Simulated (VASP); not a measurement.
# BP in VASP: settings compared, part 2 of 2

VASP 6.6.1.

## (3) Single point, r2SCAN

This run uses another cell than the first one, of 11.67 Å³/atom, 1.031 times its volume.

Contents of POSCAR:

```
BP
1.0
    0.0000000000      2.2683156780      2.2683156780
    2.2683156780      0.0000000000      2.2683156780
    2.2683156780      2.2683156780      0.0000000000
B P
1 1
Direct
    0.0000000000      0.0000000000      0.0000000000
    0.2500000000      0.2500000000      0.2500000000
```

Contents of INCAR.step1:

```
PREC = Accurate
ENCUT = 520
ISMEAR = 0
SIGMA = 0.01
LREAL = F
LASPH = T
NELM = 60
NBANDS = 11
GGA = PE
ALGO = Normal
EDIFF = 1E-4
LWAVE = T
LCHARG = F
```

Contents of INCAR.step2:

```
PREC = Accurate
ENCUT = 520
EDIFF = 1E-6
ISMEAR = 0
SIGMA = 0.01
LREAL = F
LASPH = T
NELM = 60
ALGO = Normal
ISIF = 2
LWAVE = F
LCHARG = T
METAGGA = R2SCAN
LMIXTAU = T
LELF = T
LVHAR = T
NBANDS = 11
ISTART = 1
```

Contents of KPOINTS:

```
regular mesh
0
Gamma
  10 10 10
```

Potentials or basis: VASP PAW PBE potentials, release 64 (B, P).

On the command line:

```sh
$ cat potpaw_PBE.64/B/POTCAR potpaw_PBE.64/P/POTCAR > POTCAR
$ cp INCAR.step1 INCAR
$ mpirun -np 1 vasp_std > vasp.out
$ cp INCAR.step2 INCAR
$ mpirun -np 1 vasp_std > vasp.out
```

Wall time 19 s (1 thread of Intel Xeon 6975P-C (Granite Rapids), shared host); peak memory 0.13 GiB.

The run converged. Its results:

| Property | Result |
| --- | --- |
| Free energy | -17.3113 eV |
| Pressure | -0.5 GPa |
| Band gap on the k mesh | 1.45 eV, indirect (least direct gap 3.64 eV) |

Levels at points of the mesh, in eV from the valence-band top:
| k point | band 1 | band 2 | band 3 | band 4 | band 5 | band 6 | band 7 | band 8 | band 9 |
| --- | --- | --- | --- | --- | --- | --- | --- | --- | --- |
| (0.00, 0.00, 0.00) | -16.27 | 0.00 | 0.00 | 0.00 | 3.64 | 3.64 | 3.64 | 8.02 | 12.41 |
| (0.50, 0.00, 0.00) | -12.77 | -9.51 | -1.87 | -1.87 | 4.14 | 5.03 | 5.03 | 10.92 | 15.49 |
| (0.50, 0.50, 0.00) | -11.10 | -9.13 | -4.35 | -4.35 | 1.54 | 1.91 | 13.07 | 13.07 | 16.41 |

Caveat: the PAW data sets were made with another functional, which shifts forces and pressure a little.

## (4) Single point, PBE (uniaxial z strain -2.0%)

Contents of INCAR:

```
ALGO = Normal ; EDIFF = 1E-6
ENCUT = 520 ; GGA = PE
ISIF = 2 ; ISMEAR = -1
LASPH = True ; LCHARG = False
LREAL = False ; LWAVE = False
NBANDS = 11 ; NELM = 60
PREC = Accurate ; SIGMA = 0.02
```

Contents of KPOINTS:

```
k-points
0
Gamma
  10 10 10
```

Contents of POSCAR:

```
BP
1.0
    0.0000000000      2.2683156780      2.2229493645
    2.2683156780      0.0000000000      2.2229493645
    2.2683156780      2.2683156780      0.0000000000
B P
1 1
Direct
    0.0000000000      0.0000000000      0.0000000000
    0.2500000000      0.2500000000      0.2500000000
```

Potentials or basis: VASP PAW PBE potentials, release 64 (B, P).

On the command line:

```sh
$ cat potpaw_PBE.64/B/POTCAR potpaw_PBE.64/P/POTCAR > POTCAR
$ mpirun -np 1 vasp_std > vasp.out
```

OUTCAR:

```text
EDIFF = 1E-6
   ENCUT = 520
   GGA = PE
   ISIF = 2
   ISMEAR = -1
   LASPH = True
   LREAL = False
   NELM = 60
   PREC = Accurate

 ion  position               nearest neighbor table
   1  0.000  0.000  0.000-   2 1.95   2 1.95   2 1.95   2 1.95
   2  0.250  0.250  0.250-   1 1.95   1 1.95   1 1.95   1 1.95

  LATTYP: Found a body centered tetragonal cell.
 ALAT       =     3.2078827956
 C/A-ratio  =     1.3859292912

  Lattice vectors:

[... 519 lines left out ...]

 [... further k-points ...]

------------------------ aborting loop because EDIFF is reached ----------------------------------------

  FORCE on cell =-STRESS in cart. coord.  units (eV):
  Direction    XX          YY          ZZ          XY          YZ          ZX
  --------------------------------------------------------------------------------------
  -------------------------------------------------------------------------------------
  Total        0.3895629      0.3895629      1.1540748      0.0000000      0.0000000     -0.0000000
  in kB       27.2848523     27.2848523     80.8310041      0.0000000      0.0000000     -0.0000000
  external PRESSURE =      45.1335696 kB  Pullay stress =       0.0000000 kB

 VOLUME and BASIS-vectors are now :
 -----------------------------------------------------------------------------
  energy-cutoff  :      520.00
  volume of cell :       22.88
      direct lattice vectors                 reciprocal lattice vectors
     0.000000000  2.268315678  2.222949364    -0.220427873  0.220427873  0.224926401
     2.268315678  0.000000000  2.222949364     0.220427873 -0.220427873  0.224926401
     2.268315678  2.268315678  0.000000000     0.220427873  0.220427873 -0.224926401

 POSITION                                       TOTAL-FORCE (eV/Angst)
 -----------------------------------------------------------------------------------
      0.00000      0.00000      0.00000        -0.000000     -0.000000     -0.000000
      1.13416      1.13416      1.11147         0.000000      0.000000      0.000000
 -----------------------------------------------------------------------------------
    total drift:                                0.000000      0.000000     -0.000000

  FREE ENERGIE OF THE ION-ELECTRON SYSTEM (eV)
  ---------------------------------------------------
  free  energy   TOTEN  =       -12.9168826414 eV

  energy  without entropy=      -12.9168826414  energy(sigma->0) =      -12.91688264
```

It took 7.6 s on 1 thread of Intel Xeon 6975P-C (Granite Rapids), shared host; peak memory 0.14 GiB.

What came out:

| Property | Result |
| --- | --- |
| Free energy | -12.9169 eV |
| Pressure | 4.5 GPa |
| Band gap on the k mesh | 0.91 eV, indirect (least direct gap 3.23 eV) |

Stress tensor (GPa, compression positive):
```
2.73 0.00 0.00
0.00 2.73 0.00
0.00 0.00 8.08
```

Caveat: the cell differs from its parent crystal (uniaxial z strain -2.0%).

## (5) Single point, PBE (strain along [111] +5.0%)

Contents of INCAR:

```
SYSTEM = BP
PREC = Accurate
ENCUT = 520
EDIFF = 1E-7
ISMEAR = -1
SIGMA = 0.02
LREAL = .FALSE.
LASPH = .TRUE.
NELM = 100
ALGO = Normal
ISIF = 2
LWAVE = .FALSE.
LCHARG = .FALSE.
GGA = PE
NBANDS = 11
```

Contents of KPOINTS:

```
regular mesh
0
G
  10 10 10
  0 0 0
```

Contents of POSCAR:

```
BP
1.0
    0.0756105226      2.3439262006      2.3439262006
    2.3439262006      0.0756105226      2.3439262006
    2.3439262006      2.3439262006      0.0756105226
B P
1 1
Direct
    0.0007084724      0.0007084724      0.0007084724
    0.2492915276      0.2492915276      0.2492915276
```

On the command line:

```sh
$ cat potpaw_PBE.64/B/POTCAR potpaw_PBE.64/P/POTCAR > POTCAR
$ mpirun -np 1 vasp_std > vasp.out
```

Run time: 20 s. Hardware: 1 thread of Intel Xeon 6975P-C (Granite Rapids), shared host; peak memory 0.16 GiB.

It converged, with:

- Free energy: -12.8693 eV
- Pressure: -6.0 GPa
- Largest force: 0.033 eV/Å
- Band gap on the k mesh: 1.13 eV, indirect (least direct gap 2.55 eV)

Forces on the atoms (eV/Å):
```
B    0.019  0.019  0.019
P   -0.019 -0.019 -0.019
```

Stress tensor (GPa, compression positive):
```
-5.99 -5.53 -5.53
-5.53 -5.99 -5.53
-5.53 -5.53 -5.99
```

Levels at points of the mesh, in eV from the valence-band top:
```tsv
k point	band 2	band 3	band 4	band 5	band 6	band 7
(0.00, 0.00, 0.00)	-0.31	0.00	0.00	2.55	3.52	3.52
(0.50, 0.00, 0.00)	-8.80	-1.93	-1.86	3.12	4.31	4.78
(0.50, 0.50, 0.00)	-8.44	-4.26	-3.80	1.13	1.81	11.41
(0.50, 0.50, 0.50)	-8.80	-1.48	-1.48	4.05	4.82	4.82
```

Caveat: the cell differs from its parent crystal (strain along [111] +5.0%).

## (6) Single point, PBE (epitaxial 111 strain +5.0%)

Contents of INCAR:

```
SYSTEM = BP
ALGO = Normal
EDIFF = 1E-7
ENCUT = 520
GGA = PE
ISIF = 2
ISMEAR = -1
LASPH = .True.
LCHARG = .True.
LELF = .True.
LREAL = .False.
LVHAR = .True.
LWAVE = .False.
NBANDS = 11
NELM = 60
PREC = Accurate
SIGMA = 0.02
```

Contents of KPOINTS:

```
k-points
0
Gamma
  10 10 10
  0 0 0
```

Contents of POSCAR:

```
BP
1.0
   -0.0874149876      2.2943164744      2.2943164744
    2.2943164744     -0.0874149876      2.2943164744
    2.2943164744      2.2943164744     -0.0874149876
B P
1 1
Direct
   -0.0011357198     -0.0011357198     -0.0011357198
    0.2511357198      0.2511357198      0.2511357198
```

Potentials or basis: VASP PAW PBE potentials, release 64 (B, P).

On the command line:

```sh
$ cat potpaw_PBE.64/B/POTCAR potpaw_PBE.64/P/POTCAR > POTCAR
$ mpirun -np 1 vasp_std > vasp.out
```

Wall time 9.7 s (1 thread of Intel Xeon 6975P-C (Granite Rapids), shared host); peak memory 0.15 GiB.

It converged, with:

| Quantity | Value |
| --- | --- |
| Free energy | -12.7999 eV |
| Pressure | -11.1 GPa |
| Largest force | 0.039 eV/Å |
| Band gap on the k mesh | 1.08 eV, indirect (least direct gap 2.83 eV) |

Forces on the atoms (eV/Å):
```
B   -0.023 -0.023 -0.023
P    0.023  0.023  0.023
```

Stress tensor (GPa, compression positive):
```
-11.10   5.98   5.98
  5.98 -11.10   5.98
  5.98   5.98 -11.10
```

Levels at points of the mesh, in eV from the valence-band top:
| k point | band 1 | band 2 | band 3 | band 4 | band 5 | band 6 | band 7 | band 8 |
| --- | --- | --- | --- | --- | --- | --- | --- | --- |
| (0.00, 0.00, 0.00) | -14.86 | -0.25 | -0.25 | 0.00 | 2.83 | 2.83 | 3.47 | 6.20 |
| (0.50, 0.00, 0.00) | -12.00 | -8.58 | -1.70 | -1.65 | 3.29 | 4.31 | 4.94 | 9.76 |
| (0.50, 0.50, 0.00) | -10.46 | -8.29 | -4.22 | -3.66 | 1.08 | 1.86 | 10.85 | 11.20 |
| (0.50, 0.50, 0.50) | -11.42 | -8.56 | -2.15 | -2.15 | 2.39 | 4.22 | 4.22 | 9.27 |

Caveat: the cell differs from its parent crystal (epitaxial 111 strain +5.0%). A k mesh can miss the band edges.

## (7) Summary

```csv
level,cell,smearing,gap on the mesh (eV),pressure (GPa),largest force (eV/Å)
r2SCAN,"a = 3.176 Å, angles 60.0°, 2 atoms",gaussian 0.01 eV,1.40,4.9,-
r2SCAN,"a = 3.208 Å, angles 60.0°, 2 atoms",gaussian 0.01 eV,1.45,-0.5,-
PBE,"a = 3.176, b = 3.176, c = 3.208 Å, angles 59.7, 59.7, 60.7°, 2 atoms",fermi-dirac 0.02 eV,0.91,4.5,-
PBE,"a = 3.316 Å, angles 57.9°, 2 atoms",fermi-dirac 0.02 eV,1.13,-6.0,0.03
PBE,"a = 3.246 Å, angles 62.5°, 2 atoms",fermi-dirac 0.02 eV,1.08,-11.1,0.04
```

Alike in all rows: task single point; potentials or basis VASP PAW PBE potentials, release 64 (B, P); no spin polarisation; k mesh 10 × 10 × 10; cutoff (eV) 520.

Caveats: the PAW data sets were made with another functional, which shifts forces and pressure a little (some runs).

Total energies depend on the potentials used, so only differences within one code and one set of settings carry meaning.
